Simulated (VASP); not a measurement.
## Fe: single point with PBE

Fe:

```
Fe
1.0
     2.86600    0.00000    0.00000
     0.00000    2.86600    0.00000
     0.00000    0.00000    2.86600
Fe
2
Direct
  0.00349 0.00000 0.00000
  0.52000 0.50000 0.50000
```

| Item | Value |
| --- | --- |
| Program | VASP 6.6.1 |
| Task | single point |
| Functional | PBE |
| Potentials or basis | VASP PAW PBE potentials, release 64 (Fe) |
| Cutoff | 600 eV |
| k mesh | 2 × 2 × 2 |
| Occupations | fermi-dirac, width 0.272114 eV |
| Spin | non-collinear spin, typed start |
| Starting moments | [[0.0, 0.0, 2.0], [0.347, 0.0, 1.97]] μB |
| Dipole correction | no |
| Further INCAR settings | ALGO = Normal; EDIFF = 1e-06; NBANDS = 28 |

```
Pressure                                              : 8.8 GPa
Largest force                                         : 0.108 eV/Å
Band gap on the k mesh                                : zero (bands 16 and 17 overlap by 0.45 eV)
Net moment                                            : 4.64 μB per cell
Valence electrons inside the program's atomic spheres : Fe 7.22
```

Forces in eV/Å, atoms in the order of the input:
```
Fe   0.108  0.000  0.000
Fe  -0.108  0.000  0.000
```

Stress tensor (GPa, compression positive):
```
8.41 0.00 0.00
0.00 8.93 0.00
0.00 0.00 8.93
```

Levels at points of the mesh, in eV from the Fermi level:
| k point | band 12 | band 13 | band 14 | band 15 | band 16 | band 17 | band 18 | band 19 | band 20 | band 21 |
| --- | --- | --- | --- | --- | --- | --- | --- | --- | --- | --- |
| (0.00, 0.00, 0.00) | -0.64 | -0.63 | -0.63 | -0.06 | -0.06 | -0.04 | 1.38 | 1.40 | 1.94 | 1.94 |
| (0.50, 0.00, 0.00) | -1.13 | -1.06 | -0.72 | -0.26 | -0.25 | -0.25 | -0.23 | -0.23 | -0.01 | 0.49 |
| (0.00, 0.50, 0.00) | -1.25 | -0.93 | -0.93 | -0.27 | -0.27 | -0.19 | -0.19 | -0.13 | -0.13 | 0.66 |
| (0.00, 0.00, 0.50) | -1.25 | -0.93 | -0.93 | -0.27 | -0.27 | -0.19 | -0.19 | -0.13 | -0.13 | 0.66 |
| (0.50, 0.50, 0.00) | -1.10 | -0.11 | -0.11 | 0.20 | 0.20 | 0.47 | 0.47 | 1.25 | 1.25 | 1.63 |
| (0.00, 0.50, 0.50) | -1.10 | -0.12 | -0.12 | 0.19 | 0.19 | 0.49 | 0.49 | 1.22 | 1.22 | 1.64 |
| (0.50, 0.00, 0.50) | -1.10 | -0.11 | -0.11 | 0.21 | 0.21 | 0.47 | 0.47 | 1.25 | 1.25 | 1.63 |
| (0.50, 0.50, 0.50) | -1.94 | -1.07 | -1.07 | -1.07 | -1.06 | 1.68 | 1.68 | 1.68 | 1.68 | 7.74 |

Moments on the atoms (μB; x, y, z):
```
Fe  -0.02  0.00  2.24
Fe   0.41  0.00  2.21
```

Run time: 17 s on 1 thread of Intel Xeon 8481C, on a shared host, peak memory 0.19 GiB.

Caveat: the k points lie up to 1.10 Å⁻¹ apart, too coarse for converged energies, forces and pressures; so wide a smearing shifts energies and pressures.
